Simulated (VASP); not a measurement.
# ZnPb2N2 (P-3m1) in VASP: notebook

The runs below take ZnPb2N2 through single point, relaxation of cell and atoms, with LDA.

Everything below comes from runs of VASP 6.6.1. Logs are shortened: lines on timing, memory, paths and dates and some standing lists are left out, and cuts for length are marked.

## (1) The cell of the first run

It takes space group P-3m1 (No. 164, trigonal). Conventional cell: a = 3.557 Å, b = 3.557 Å, c = 8.925 Å, α = 90.00°, β = 90.00°, γ = 120.00°. Within 2.4 Å of Zn (site symmetry -3m) lie 2 N at 1.79 Å. Pb (site symmetry 3m) has 3 N at 2.31 Å within 3.1 Å. N (site symmetry 3m) has 1 Zn at 1.79 Å and 3 Pb at 2.31 Å within 2.4 Å.

## (2) Single point, LDA

INCAR

```
PREC = Accurate
ENCUT = 520
EDIFF = 1E-6
ISMEAR = -1
SIGMA = 0.02
LREAL = False
LASPH = True
NELM = 80
ALGO = Normal
ISIF = 2
LWAVE = False
LCHARG = False
NBANDS = 33
```

KPOINTS

```
Automatic mesh
0
Gamma
  8 8 3
```

POSCAR

```
ZnPb2N2
1.0
    3.5569152168      0.0000000028      0.0000000000
   -1.7784576108      3.0803789354      0.0000000000
    0.0000000000      0.0000000000      8.9249759368
Zn Pb N
1 2 2
Direct
    0.0000000000      0.0000000000      0.5000000000
    0.6666666667      0.3333333333      0.1803280794
    0.3333333333      0.6666666667      0.8196719206
    0.0000000000      0.0000000000      0.7006089140
    0.0000000000      0.0000000000      0.2993910860
```

Potentials or basis: VASP PAW LDA potentials, release 64 (Zn, Pb_d, N).

Started as:

```bash
$ cat potpaw_LDA.64/Zn/POTCAR potpaw_LDA.64/Pb_d/POTCAR potpaw_LDA.64/N/POTCAR > POTCAR
$ mpirun -np 1 vasp_std > vasp.out
```

OUTCAR:

```text
PREC = Accurate
   ENCUT = 520
   EDIFF = 1E-6
   ISMEAR = -1
   LREAL = False
   LASPH = True
   NELM = 80
   ISIF = 2

 ion  position               nearest neighbor table
   1  0.000  0.000  0.500-   4 1.79   5 1.79   2 3.52   3 3.52   3 3.52   2 3.52   2 3.52   3 3.52

   2  0.667  0.333  0.180-   5 2.31   5 2.31   5 2.31   1 3.52   1 3.52   1 3.52   3 3.82   3 3.82
                             3 3.82
   3  0.333  0.667  0.820-   4 2.31   4 2.31   4 2.31   1 3.52   1 3.52   1 3.52   2 3.82   2 3.82
                             2 3.82
   4  0.000  0.000  0.701-   1 1.79   3 2.31   3 2.31   3 2.31
   5  0.000  0.000  0.299-   1 1.79   2 2.31   2 2.31   2 2.31

  LATTYP: Found a hexagonal cell.
 ALAT       =     3.5569152168
 C/A-ratio  =     2.5091899561

  Lattice vectors:

 A1 = (   3.5569152168,   0.0000000028,   0.0000000000)
 A2 = (  -1.7784576108,   3.0803789354,   0.0000000000)
 A3 = (   0.0000000000,   0.0000000000,   8.9249759368)

Analysis of symmetry for initial positions (statically):
=====================================================================
 Subroutine PRICEL returns:
 Original cell was already a primitive cell.

 Routine SETGRP: Setting up the symmetry group for a
 hexagonal supercell.

 Subroutine GETGRP returns: Found 12 space group operations
 (whereof 12 operations were pure point group operations)
 out of a pool of 24 trial point group operations.

The static configuration has the point symmetry D_3d.

Analysis of symmetry for dynamics (positions and initial velocities):
=====================================================================
 Subroutine PRICEL returns:
 Original cell was already a primitive cell.

 Routine SETGRP: Setting up the symmetry group for a
 hexagonal supercell.

 Subroutine GETGRP returns: Found 12 space group operations
 (whereof 12 operations were pure point group operations)
 out of a pool of 24 trial point group operations.

The dynamic configuration has the point symmetry D_3d.

 Subroutine INISYM returns: Found 12 space group operations
 (whereof 12 operations are pure point group operations),
 and found     1 'primitive' translations

----------------------------------------------------------------------------------------

                                     Primitive cell

  volume of cell :      97.7878

  direct lattice vectors                    reciprocal lattice vectors
[... 87 lines left out ...]
   LNONCOLLINEAR =      F non collinear calculations
   LSORBIT =      F    spin-orbit coupling
   LASPH  =      T    aspherical Exc in radial PAW
   ENCUT  =  520.0 eV  38.22 Ry    6.18 a.u.   6.61  6.61 16.59*2*pi/ulx,y,z
   NELM   =     80;   NELMIN=  2; NELMDL= -5     # of ELM steps
   EDIFF  = 0.1E-05   stopping-criterion for ELM
   LREAL  =      F    real-space projection
   EDIFFG = 0.1E-04   stopping-criterion for IOM
   NSW    =      0    number of steps for IOM
   IBRION =     -1    ionic relax: 0-MD 1-quasi-New 2-CG
   NFREE  =      0    steps in history (QN), initial steepest desc. (CG)
   ISIF   =      2    stress and relaxation
   ISYM   =      2    0-nonsym 1-usesym 2-fastsym
   POTIM  = 0.5000    time-step for ionic-motion
   TEBEG  =    0.0;   TEEND  =   0.0 temperature during run
   PSTRESS=    0.0 pullay stress
   NELECT =      50.0000    total number of electrons
   NUPDOWN=      -1.0000    fix difference up-down
   EMIN   =  10.00;   EMAX   =-10.00  energy-range for DOS
   EFERMI =   0.00;   METHOD = LEGACY
   ISMEAR =    -1;   SIGMA  =   0.02  broadening in eV -4-tet -1-fermi 0-gaus
   EFERMI_NEDOS =   21; number of points for ismear=-14 and -15
   IALGO  =     38    algorithm
   IMIX   =      4    mixing-type and parameters
     AMIX     =   0.40;   BMIX     =  1.00
     AMIX_MAG =   1.60;   BMIX_MAG =  1.00
  volume/ion in A,a.u.               =      19.56       131.98
  Fermi-wavevector in a.u.,A,eV,Ry     =   1.309091  2.473824 23.316576  1.713720
  Thomas-Fermi vector in A             =   2.439714
   LORBIT       =      0    0 simple, 1 ext, 2 COOP (PROOUT), +10 PAW based schemes
   GGA     = CA    functional components
   LHFCALC =     F    Hartree Fock is set to
   AEXX    =    0.0000 exact exchange contribution
   IVDW    =     0    specifies the selected vdW correction
   LEPSILON=     F    determine dielectric tensor
   LRPA    =     F    only Hartree local field effects (RPA)
 non-spin polarized calculation
  energy-cutoff  :      520.00
  volume of cell :       97.79
 maximum number of plane-waves:      2685
 NGX is ok and might be reduce to    28

 number of electron      50.0000002 magnetization

 Free energy of the ion-electron system (eV)
  ---------------------------------------------------
  ext. energy  EPLUGINS =         0.00000000
  ---------------------------------------------------
  free energy    TOTEN  =       -26.88470743 eV

  energy without entropy =      -26.88470743  energy(sigma->0) =      -26.88470743

 E-fermi :   5.0797     XC(G=0): -10.4081

 val. band max:        4.6781102128   @ k =   0.1250   0.1250   0.0000
 cond. band min:       5.4450600150   @ k =   0.0000   0.0000   0.0000
 fundamental gap:      0.7669498022
 Fermi energy:         5.0797274287

 k-point     1 :       0.0000    0.0000    0.0000
  band No.  band energies     occupation
      1     -11.7107      2.00000
      2     -11.7106      2.00000
      3     -11.6497      2.00000
      4     -11.6497      2.00000
      5     -11.6417      2.00000
      6     -11.6417      2.00000
[... 853 lines left out ...]
     32      10.6217      0.00000
     33      10.8771      0.00000

 [... further k-points ...]
[... 5 lines left out ...]
  --------------------------------------------------------------------------------------
  -------------------------------------------------------------------------------------
  Total        0.0659898      0.0659898      0.6440098      0.0000000     -0.0000000     -0.0000000
  in kB        1.0811909      1.0811909     10.5516000      0.0000000     -0.0000000     -0.0000000
  external PRESSURE =       4.2379939 kB  Pullay stress =       0.0000000 kB

 VOLUME and BASIS-vectors are now :
 -----------------------------------------------------------------------------
  energy-cutoff  :      520.00
  volume of cell :       97.79
      direct lattice vectors                 reciprocal lattice vectors
     3.556915217  0.000000003  0.000000000     0.281142490  0.162317692  0.000000000
    -1.778457611  3.080378935  0.000000000    -0.000000000  0.324635384  0.000000000
     0.000000000  0.000000000  8.924975937     0.000000000  0.000000000  0.112045120

 POSITION                                       TOTAL-FORCE (eV/Angst)
 -----------------------------------------------------------------------------------
      0.00000      0.00000      4.46249        -0.000000      0.000000      0.000000
      1.77846      1.02679      1.60942         0.000000      0.000000     -0.047271
     -0.00000      2.05359      7.31555         0.000000     -0.000000      0.047271
      0.00000      0.00000      6.25292        -0.000000      0.000000      0.122764
      0.00000      0.00000      2.67206        -0.000000     -0.000000     -0.122764
 -----------------------------------------------------------------------------------
    total drift:                                0.000000      0.000000      0.000000

  FREE ENERGIE OF THE ION-ELECTRON SYSTEM (eV)
  ---------------------------------------------------
  free  energy   TOTEN  =       -26.8847074327 eV

  energy  without entropy=      -26.8847074326  energy(sigma->0) =      -26.88470743
```

OSZICAR:

```text
N       E                     dE             d eps       ncg     rms          rms(c)
DAV:   1     0.540515365410E+03    0.54052E+03   -0.24431E+04  1650   0.189E+03
DAV:   2     0.399020990622E+02   -0.50061E+03   -0.48046E+03  1700   0.470E+02
DAV:   3    -0.287600180714E+02   -0.68662E+02   -0.65879E+02  2137   0.187E+02
DAV:   4    -0.324421601360E+02   -0.36821E+01   -0.36559E+01  1954   0.450E+01
DAV:   5    -0.325581209872E+02   -0.11596E+00   -0.11588E+00  2083   0.866E+00    0.154E+01
DAV:   6    -0.269772648963E+02    0.55809E+01   -0.23142E+01  3050   0.776E+01    0.675E+00
DAV:   7    -0.269779934585E+02   -0.72856E-03   -0.57772E+00  1765   0.155E+01    0.445E+00
DAV:   8    -0.269290597514E+02    0.48934E-01   -0.11040E+00  2576   0.634E+00    0.189E+00
DAV:   9    -0.268836146691E+02    0.45445E-01   -0.11160E-01  2510   0.285E+00    0.453E-01
DAV:  10    -0.268845932513E+02   -0.97858E-03   -0.20013E-02  1948   0.106E+00    0.257E-01
DAV:  11    -0.268850061781E+02   -0.41293E-03   -0.23424E-03  2061   0.471E-01    0.105E-01
DAV:  12    -0.268846941797E+02    0.31200E-03   -0.86857E-04  2617   0.277E-01    0.131E-02
DAV:  13    -0.268847083262E+02   -0.14147E-04   -0.15452E-04  1774   0.660E-02    0.107E-02
DAV:  14    -0.268847074327E+02    0.89356E-06   -0.54162E-06  2128   0.184E-02
   1 F= -.26884707E+02 E0= -.26884707E+02  d E =-.975772E-10
```

stdout:

```text
POSCAR found type information on POSCAR ZnPbN
 POSCAR found :  3 types and       5 ions
 scaLAPACK will be used
 LDA part: xc-table for (Slater(with rela. corr.)+CA(PZ))
 , standard interpolation
 POSCAR, INCAR and KPOINTS ok, starting setup
 FFT: planning ... GRIDC
 FFT: planning ... GRID_SOFT
 FFT: planning ... GRID
 WAVECAR not read
 entering main loop
```

Run time: 2.4 min. Hardware: 1 thread of Oxide Virtual Turin-like, shared host; peak memory 0.2 GiB.

What came out:

```yaml
Free_energy: -26.8847 eV
Pressure: 0.4 GPa
Largest_force: 0.123 eV/Å
Band_gap_on_the_k_mesh: 0.77 eV (least direct gap 1.66 eV)
```

Forces on the atoms (eV/Å):
```
Zn   0.000  0.000  0.000
Pb   0.000  0.000 -0.047
Pb   0.000  0.000  0.047
N    0.000  0.000  0.123
N    0.000  0.000 -0.123
```

Stress tensor (GPa, compression positive):
```
0.11 0.00 0.00
0.00 0.11 0.00
0.00 0.00 1.06
```

Caveat: spin-orbit coupling is left out, which moves the levels of the heavy elements.

## (3) Relaxation of cell and atoms, LDA

This run uses another cell than the first one, of 21.66 Å³/atom.

INCAR

```
SYSTEM = ZnPb2N2
PREC = Accurate ; ENCUT = 600
EDIFF = 1E-6 ; ISMEAR = -1
SIGMA = 0.02 ; LREAL = .FALSE.
LASPH = .TRUE. ; NELM = 80
ALGO = Normal ; ISIF = 3
LWAVE = .FALSE. ; LCHARG = .FALSE.
GGA = CA ; IBRION = 2
NSW = 60 ; EDIFFG = -0.01
```

KPOINTS

```
Automatic mesh
0
G
  8 8 3
  0 0 0
```

POSCAR

```
ZnPb2N2
1.0
    3.6736464900      0.0000000000      0.0000000000
   -1.8368232500      3.1814711900      0.0000000000
    0.0000000000      0.0000000000      9.2671568100
Zn Pb N
1 2 2
Direct
    0.0000000000      0.0000000000      0.5000000000
    0.6666666667      0.3333333333      0.1869330000
    0.3333333333      0.6666666667      0.8130670000
    0.0000000000      0.0000000000      0.6983190000
    0.0000000000      0.0000000000      0.3016810000
```

Potentials or basis: VASP PAW LDA potentials, release 64 (Zn, Pb_d, N).

Started as:

```bash
$ cat potpaw_LDA.64/Zn/POTCAR potpaw_LDA.64/Pb_d/POTCAR potpaw_LDA.64/N/POTCAR > POTCAR
$ mpirun -np 1 vasp_std > vasp.out
```

Wall time 37 min (1 thread of Oxide Virtual Turin-like, shared host); peak memory 0.25 GiB.

Results (log left out):

- Free energy: -26.8928 eV
- Relaxed volume: 19.57 Å³/atom
- Relaxed cell: a = 3.557 Å, b = 3.557 Å, c = 8.928 Å, α = 90.00°, β = 90.00°, γ = 120.00°
- Space group after relaxing (to 0.1 Å): P-3m1 (No. 164)
- Energy gained by relaxing: 32.8 meV/atom
- Ionic steps: 24
- Pressure after relaxing: 0.1 GPa
- Largest force after relaxing: 0.009 eV/Å
- Band gap on the k mesh: 0.76 eV (least direct gap 1.67 eV)

Forces in eV/Å, atoms in the order of the input:
```
Zn   0.000  0.000  0.000
Pb   0.000  0.000 -0.009
Pb   0.000  0.000  0.009
N    0.000  0.000 -0.005
N    0.000  0.000  0.005
```

Step by step:
| step | energy change (eV) | largest force (eV/Å) | pressure (GPa) | volume (Å³) |
| --- | --- | --- | --- | --- |
| 1 | 0.0000 | 0.3854 | -5.47 | 108.31 |
| 2 | -0.0589 | 0.7672 | 4.22 | 97.11 |
| 3 | -0.1312 | 0.2505 | -0.45 | 101.62 |
| 4 | -0.1492 | 0.2984 | -0.09 | 100.12 |
| 5 | -0.1496 | 0.3094 | -0.05 | 99.88 |
| 6 | -0.1591 | 0.0572 | -0.01 | 98.98 |
| 7 | -0.1591 | 0.0383 | -0.01 | 98.91 |
| 8 | -0.1595 | 0.0452 | -0.03 | 98.90 |
| 9 | -0.1604 | 0.0864 | 0.02 | 98.85 |
| 10 | -0.1608 | 0.1738 | 0.04 | 98.75 |
| 11 | -0.1609 | 0.1506 | 0.08 | 98.78 |
| 12 | -0.1610 | 0.1439 | 0.04 | 98.78 |
| 13 | -0.1613 | 0.1297 | 0.01 | 98.78 |
| 14 | -0.1618 | 0.1025 | -0.09 | 98.78 |
| 15 | -0.1625 | 0.0461 | -0.23 | 98.78 |
| 16 | -0.1625 | 0.0587 | -0.39 | 98.77 |
| 17 | -0.1627 | 0.0356 | -0.25 | 98.77 |
| 18 | -0.1629 | 0.0376 | -0.24 | 98.68 |
| 19 | -0.1634 | 0.0472 | -0.11 | 98.40 |
| 20 | -0.1635 | 0.0670 | 0.16 | 97.83 |
| 21 | -0.1636 | 0.0627 | 0.13 | 98.00 |
| 22 | -0.1638 | 0.0343 | 0.07 | 97.91 |
| 23 | -0.1639 | 0.0002 | 0.07 | 97.81 |
| 24 | -0.1639 | 0.0092 | 0.06 | 97.83 |

Final structure:
```
Zn Pb N
1.0
     3.55713    0.00000    0.00000
    -1.77856    3.08056    0.00000
     0.00000    0.00000    8.92777
Zn Pb N
1 2 2
Direct
  0.00000 0.00000 0.50000
  0.66667 0.33333 0.17941
  0.33333 0.66667 0.82059
  0.00000 0.00000 0.70141
  0.00000 0.00000 0.29859
```

Levels at points of the mesh, in eV from the valence-band top:
| k point | band 21 | band 22 | band 23 | band 24 | band 25 | band 26 | band 27 | band 28 | band 29 | band 30 |
| --- | --- | --- | --- | --- | --- | --- | --- | --- | --- | --- |
| (0.00, 0.00, 0.00) | -1.43 | -1.43 | -0.92 | -0.92 | -0.91 | 0.76 | 3.77 | 3.95 | 6.73 | 6.73 |
| (0.50, 0.00, 0.00) | -3.72 | -2.49 | -2.35 | -1.86 | -1.20 | 1.89 | 1.93 | 2.47 | 4.14 | 5.40 |

Caveat: spin-orbit coupling is left out, which moves the levels of the heavy elements. A k mesh can miss the band edges.
